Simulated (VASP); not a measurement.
# SiC (Imm2) in VASP: a series of runs

Runs on SiC. Level: r2SCAN. Tasks: single point.

Everything below comes from runs of VASP 6.6.1. Logs are shortened: lines on timing, memory, paths and dates and some standing lists are left out, and cuts for length are marked.

## Step 1: The cell of the first run

Symmetry: Imm2, No. 44, orthorhombic system. Conventional cell: a = 3.017 Å, b = 3.132 Å, c = 4.348 Å, α = 90.00°, β = 90.00°, γ = 90.00°. Si (site symmetry mm2) has 4 C at 1.86 to 1.91 Å within 2.5 Å. C (site symmetry mm2) has 4 Si at 1.86 to 1.91 Å within 2.5 Å.

## Step 2: Single point, r2SCAN (strain +0.0375 x Voigt [0, 0, 0, 0, 1, 0])

The input, POSCAR:

```
SiC
1.0
    0.0407625000      2.1740000000      2.1740000000
    2.2147625000      0.0000000000      2.2147625000
    2.1740000000      2.1740000000      0.0407625000
Si C
1 1
Direct
    0.0000000000      0.0000000000      0.0000000000
    0.7500000000      0.7500000000      0.7500000000
```

The input, INCAR.step1:

```
PREC     = Accurate       # precision mode
ENCUT    = 520            # plane-wave cutoff, eV
ISMEAR   = 0              # smearing method
SIGMA    = 0.05           # smearing width, eV
LREAL    = False          # projectors in reciprocal space
LASPH    = True           # aspherical terms in the spheres
NELM     = 60             # most SCF steps
NBANDS   = 11             # bands
GGA      = PE             # functional
ALGO     = Normal         # electronic algorithm
EDIFF    = 1E-4           # SCF threshold, eV
LWAVE    = True           # write WAVECAR
LCHARG   = False          # write CHGCAR
```

The input, INCAR.step2:

```
PREC     = Accurate       # precision mode
ENCUT    = 520            # plane-wave cutoff, eV
EDIFF    = 1E-6           # SCF threshold, eV
ISMEAR   = 0              # smearing method
SIGMA    = 0.05           # smearing width, eV
LREAL    = False          # projectors in reciprocal space
LASPH    = True           # aspherical terms in the spheres
NELM     = 60             # most SCF steps
ALGO     = Normal         # electronic algorithm
ISIF     = 2              # what is computed and relaxed
LWAVE    = False          # write WAVECAR
LCHARG   = False          # write CHGCAR
METAGGA  = R2SCAN         # meta-GGA
LMIXTAU  = True         
NBANDS   = 11             # bands
ISTART   = 1
```

The input, KPOINTS:

```
regular mesh
0
Gamma
  12 12 12
```

Potentials or basis: VASP PAW PBE potentials, release 64 (Si, C).

Started as:

```console
$ cat potpaw_PBE.64/Si/POTCAR potpaw_PBE.64/C/POTCAR > POTCAR
$ cp INCAR.step1 INCAR
$ mpirun -np 1 vasp_std > vasp.out
$ cp INCAR.step2 INCAR
$ mpirun -np 1 vasp_std > vasp.out
```

OUTCAR:

```text
PREC = Accurate
   ENCUT = 520
   EDIFF = 1E-6
   ISMEAR = 0
   LREAL = False
   LASPH = True
   NELM = 60
   ISIF = 2
   METAGGA = R2SCAN
   ISTART = 1

 ion  position               nearest neighbor table
   1  0.000  0.000  0.000-   2 1.86   2 1.86   2 1.91   2 1.91
   2  0.750  0.750  0.750-   1 1.86   1 1.86   1 1.91   1 1.91

  LATTYP: Found a body centered orthorhombic cell.
 ALAT       =     3.0168534043
 B/A-ratio  =     1.0382165605
 C/A-ratio  =     1.4412367515

  Lattice vectors:

 A1 = (   0.0407625000,  -2.1740000000,   2.1740000000)
 A2 = (  -0.0407625000,  -2.1740000000,  -2.1740000000)
 A3 = (   2.1740000000,   2.1740000000,   0.0407625000)

Analysis of symmetry for initial positions (statically):
=====================================================================
 Subroutine PRICEL returns:
 Original cell was already a primitive cell.

 Routine SETGRP: Setting up the symmetry group for a
 body centered orthorhombic supercell.

 Subroutine GETGRP returns: Found  4 space group operations
 (whereof  4 operations were pure point group operations)
 out of a pool of  8 trial point group operations.

The static configuration has the point symmetry C_2v.

Analysis of symmetry for dynamics (positions and initial velocities):
=====================================================================
 Subroutine PRICEL returns:
 Original cell was already a primitive cell.

 Routine SETGRP: Setting up the symmetry group for a
 body centered orthorhombic supercell.

 Subroutine GETGRP returns: Found  4 space group operations
 (whereof  4 operations were pure point group operations)
 out of a pool of  8 trial point group operations.

The dynamic configuration has the point symmetry C_2v.

 Subroutine INISYM returns: Found  4 space group operations
 (whereof  4 operations are pure point group operations),
 and found     1 'primitive' translations

----------------------------------------------------------------------------------------

                                     Primitive cell

  volume of cell :      20.5426

  direct lattice vectors                    reciprocal lattice vectors
     0.040762500  2.174000000  2.174000000    -0.234385529  0.229990800  0.234385529
     2.214762500  0.000000000  2.214762500     0.225757841 -0.229990800  0.225757841
     2.174000000  2.174000000  0.040762500     0.234385529  0.229990800 -0.234385529

  length of vectors
     3.074770492  3.132147165  3.074770492     0.403446305  0.393483130  0.403446305

  position of ions in fractional coordinates (direct lattice)
     0.000000000  0.000000000  0.000000000
     0.750000000  0.750000000  0.750000000

  ion indices of the primitive-cell ions
   primitive index   ion index
                 1           1
                 2           2

----------------------------------------------------------------------------------------

 KPOINTS: regular mesh

Automatic generation of k-mesh.
 Grid dimensions read from file:
 generate k-points for:   12   12   12

 Generating k-lattice:

  Cartesian coordinates                     Fractional coordinates (reciprocal lattice)
    -0.019532127  0.019165900  0.019532127     0.083333333  0.000000000  0.000000000
     0.018813153 -0.019165900  0.018813153     0.000000000  0.083333333 -0.000000000
     0.019532127  0.019165900 -0.019532127     0.000000000  0.000000000  0.083333333

  Length of vectors
     0.033620525  0.032790261  0.033620525

  Shift w.r.t. Gamma in fractional coordinates (k-lattice)
     0.000000000  0.000000000  0.000000000

 Subroutine IBZKPT returns following result:
 ===========================================

 Found    280 irreducible k-points:

 Following reciprocal coordinates:
            Coordinates               Weight
  0.000000  0.000000  0.000000      1.000000
  0.083333  0.000000 -0.000000      4.000000
  0.166667  0.000000  0.000000      4.000000
  0.250000  0.000000  0.000000      4.000000
  0.333333  0.000000 -0.000000      4.000000
  0.416667  0.000000  0.000000      4.000000
[... 16 lines left out ...]
  0.250000  0.166667  0.000000      8.000000
  0.333333  0.166667  0.000000      8.000000
 [... further k-points ...]
   k-points           NKPTS =    280   k-points in BZ     NKDIM =    280   number of bands    NBANDS=     11
   number of dos      NEDOS =    301   number of ions     NIONS =      2
   total plane-waves  NPLWV =  13824
   dimension x,y,z NGX =    24 NGY =   24 NGZ =   24
   dimension x,y,z NGXF=    48 NGYF=   48 NGZF=   48
   ions per type =               1   1
   NGX,Y,Z   is equivalent  to a cutoff of  12.98, 12.74, 12.98 a.u.
   NGXF,Y,Z  is equivalent  to a cutoff of  25.95, 25.48, 25.95 a.u.
 SYSTEM =  unknown system
   PREC   = accura    normal or accurate (medium, high low for compatibility)
   ISTART =      1    job   : 0-new  1-cont  2-samecut
   ICHARG =      0    charge: 1-file 2-atom 10-const
   ISPIN  =      1    spin polarized calculation?
   LNONCOLLINEAR =      F non collinear calculations
   LSORBIT =      F    spin-orbit coupling
   LASPH  =      T    aspherical Exc in radial PAW
   ENCUT  =  520.0 eV  38.22 Ry    6.18 a.u.   5.72  5.82  5.72*2*pi/ulx,y,z
   NELM   =     60;   NELMIN=  2; NELMDL=  0     # of ELM steps
   EDIFF  = 0.1E-05   stopping-criterion for ELM
   LREAL  =      F    real-space projection
[... 7 lines left out ...]
   TEBEG  =    0.0;   TEEND  =   0.0 temperature during run
   PSTRESS=    0.0 pullay stress
   NELECT =       8.0000    total number of electrons
   NUPDOWN=      -1.0000    fix difference up-down
   EMIN   =  10.00;   EMAX   =-10.00  energy-range for DOS
   EFERMI =   0.00;   METHOD = LEGACY
   ISMEAR =     0;   SIGMA  =   0.05  broadening in eV -4-tet -1-fermi 0-gaus
   EFERMI_NEDOS =   21; number of points for ismear=-14 and -15
   IALGO  =     38    algorithm
   IMIX   =      4    mixing-type and parameters
     AMIX     =   0.40;   BMIX     =  1.00
     AMIX_MAG =   1.60;   BMIX_MAG =  1.00
  volume/ion in A,a.u.               =      10.27        69.31
  Fermi-wavevector in a.u.,A,eV,Ry     =   1.195509  2.259184 19.446016  1.429242
  Thomas-Fermi vector in A             =   2.331473
   LORBIT       =      0    0 simple, 1 ext, 2 COOP (PROOUT), +10 PAW based schemes
   METAGGA = R2SCAN    functional components
   LHFCALC =     F    Hartree Fock is set to
   AEXX    =    0.0000 exact exchange contribution
   IVDW    =     0    specifies the selected vdW correction
   LEPSILON=     F    determine dielectric tensor
   LRPA    =     F    only Hartree local field effects (RPA)
 non-spin polarized calculation
 Gauss-broadening in eV      SIGMA  =   0.05
  energy-cutoff  :      520.00
  volume of cell :       20.54
 maximum number of plane-waves:       567
   NGX = 11   NGY = 11   NGZ = 11

 number of electron       8.0000000 magnetization

 Free energy of the ion-electron system (eV)
  ---------------------------------------------------
  ext. energy  EPLUGINS =         0.00000000
  ---------------------------------------------------
  free energy    TOTEN  =       -19.30047690 eV

  energy without entropy =      -19.30047690  energy(sigma->0) =      -19.30047690

 E-fermi :   8.4536     XC(G=0): -11.9665

 val. band max:        8.1790591282   @ k =   0.0000   0.0000   0.0000
 cond. band min:       9.7268983467   @ k =   0.5000   0.0000   0.5000
 fundamental gap:      1.5478392185
 Fermi energy:         8.4535882625

 k-point     1 :       0.0000    0.0000    0.0000
  band No.  band energies     occupation
      1      -8.1772      2.00000
      2       7.9552      2.00000
      3       8.0495      2.00000
      4       8.1791      2.00000
      5      14.6709      0.00000
      6      15.5220      0.00000
      7      16.2972      0.00000
      8      16.4299      0.00000
      9      23.3137      0.00000
     10      23.3431      0.00000
     11      25.9222      0.00000

 k-point     2 :       0.0833    0.0000   -0.0000
  band No.  band energies     occupation
      1      -8.0315      2.00000
      2       7.4065      2.00000
      3       7.8518      2.00000
      4       7.9860      2.00000
      5      14.7976      0.00000
      6      15.7311      0.00000
      7      16.4386      0.00000
      8      16.7088      0.00000
      9      22.4779      0.00000
     10      22.5777      0.00000
     11      25.6586      0.00000

 k-point     3 :       0.1667    0.0000    0.0000
  band No.  band energies     occupation
      1      -7.5990      2.00000
      2       5.7287      2.00000
      3       7.5986      2.00000
      4       7.7039      2.00000
      5      14.7192      0.00000
      6      16.1512      0.00000
      7      16.6885      0.00000
      8      17.5974      0.00000
      9      21.5304      0.00000
     10      21.8150      0.00000
     11      24.8102      0.00000

 k-point     4 :       0.2500    0.0000    0.0000
  band No.  band energies     occupation
      1      -6.8959      2.00000
      2       3.7216      2.00000
      3       7.3052      2.00000
      4       7.3780      2.00000
      5      14.3987      0.00000
      6      16.2746      0.00000
      7      16.7202      0.00000
      8      18.4783      0.00000
      9      21.6205      0.00000
     10      22.1121      0.00000
     11      24.2877      0.00000

 k-point     5 :       0.3333    0.0000   -0.0000
  band No.  band energies     occupation
      1      -5.9659      2.00000
      2       1.7348      2.00000
      3       7.0564      2.00000
      4       7.0981      2.00000
      5      14.0903      0.00000
      6      15.9706      0.00000
      7      16.3810      0.00000
      8      18.9342      0.00000
      9      22.8825      0.00000
     10      23.4480      0.00000
     11      24.5726      0.00000
[... 211 lines left out ...]
 k-point    21 :       0.0833    0.1667    0.0000
  band No.  band energies     occupation
      1      -7.6734      2.00000
      2       6.0613      2.00000
      3       7.3611      2.00000
      4       7.6740      2.00000
      5      15.0596      0.00000
      6      16.1019      0.00000
      7      17.0170      0.00000
      8      17.2728      0.00000
      9      20.5723      0.00000
     10      23.2849      0.00000
     11      26.2263      0.00000

 k-point    22 :       0.1667    0.1667    0.0000
  band No.  band energies     occupation
      1      -7.4275      2.00000
      2       6.1807      2.00000
      3       6.8957      2.00000
      4       6.9144      2.00000
      5      14.1756      0.00000
      6      15.9518      0.00000
      7      17.8283      0.00000
      8      17.9584      0.00000
      9      19.7030      0.00000
     10      24.1755      0.00000
     11      27.8358      0.00000

 k-point    23 :       0.2500    0.1667    0.0000
  band No.  band energies     occupation
      1      -6.9033      2.00000
      2       4.8708      2.00000
      3       6.4699      2.00000
      4       6.6574      2.00000
      5      13.6604      0.00000
      6      15.8050      0.00000
      7      17.7292      0.00000
      8      18.4383      0.00000
      9      20.6024      0.00000
     10      24.3460      0.00000
     11      27.3212      0.00000

 k-point    24 :       0.3333    0.1667    0.0000
  band No.  band energies     occupation
      1      -6.1255      2.00000
      2       3.1152      2.00000
      3       6.1677      2.00000
      4       6.2295      2.00000
      5      13.4212      0.00000
      6      16.1917      0.00000
      7      17.3683      0.00000
      8      18.4299      0.00000
      9      21.8546      0.00000
     10      25.1563      0.00000
     11      26.9130      0.00000

 [... further k-points ...]

------------------------ aborting loop because EDIFF is reached ----------------------------------------

  FORCE on cell =-STRESS in cart. coord.  units (eV):
  Direction    XX          YY          ZZ          XY          YZ          ZX
  --------------------------------------------------------------------------------------
  -------------------------------------------------------------------------------------
  Total        0.2145593      0.1716426      0.2145593      0.0000000      0.0000000     -1.3951973
  in kB       16.7340874     13.3868952     16.7340874      0.0000000      0.0000000   -108.8153844
  external PRESSURE =      15.6183567 kB  Pullay stress =       0.0000000 kB

 VOLUME and BASIS-vectors are now :
 -----------------------------------------------------------------------------
  energy-cutoff  :      520.00
  volume of cell :       20.54
      direct lattice vectors                 reciprocal lattice vectors
     0.040762500  2.174000000  2.174000000    -0.234385529  0.229990800  0.234385529
     2.214762500  0.000000000  2.214762500     0.225757841 -0.229990800  0.225757841
     2.174000000  2.174000000  0.040762500     0.234385529  0.229990800 -0.234385529

 POSITION                                       TOTAL-FORCE (eV/Angst)
 -----------------------------------------------------------------------------------
      0.00000      0.00000      0.00000         0.000000     -0.297441     -0.000000
      3.32214      3.26100      3.32214         0.000000      0.297441      0.000000
 -----------------------------------------------------------------------------------
    total drift:                                0.000001     -0.000186      0.000001

  FREE ENERGIE OF THE ION-ELECTRON SYSTEM (eV)
  ---------------------------------------------------
  free  energy   TOTEN  =       -19.3004768961 eV

  energy  without entropy=      -19.3004768961  energy(sigma->0) =      -19.30047690
```

Wall time 4.8 min (1 thread of AMD EPYC 7R43 (Zen 3), shared host); peak memory 0.15 GiB.

What came out:

```yaml
Free_energy: -19.3005 eV
Pressure: 1.6 GPa
Largest_force: 0.297 eV/Å
Band_gap_on_the_k_mesh: 1.55 eV (least direct gap 4.70 eV)
```

Forces in eV/Å, atoms in the order of the input:
```
Si   0.000 -0.297  0.000
C    0.000  0.297  0.000
```

Stress tensor (GPa, compression positive):
```
  1.67   0.00 -10.88
  0.00   1.34   0.00
-10.88   0.00   1.67
```

Caveat: the cell differs from its parent crystal (strain +0.0375 x Voigt [0, 0, 0, 0, 1, 0]); the PAW data sets were made with another functional, which shifts forces and pressure a little. A k mesh can miss the band edges.

(Part 1 of 2 ends here.)
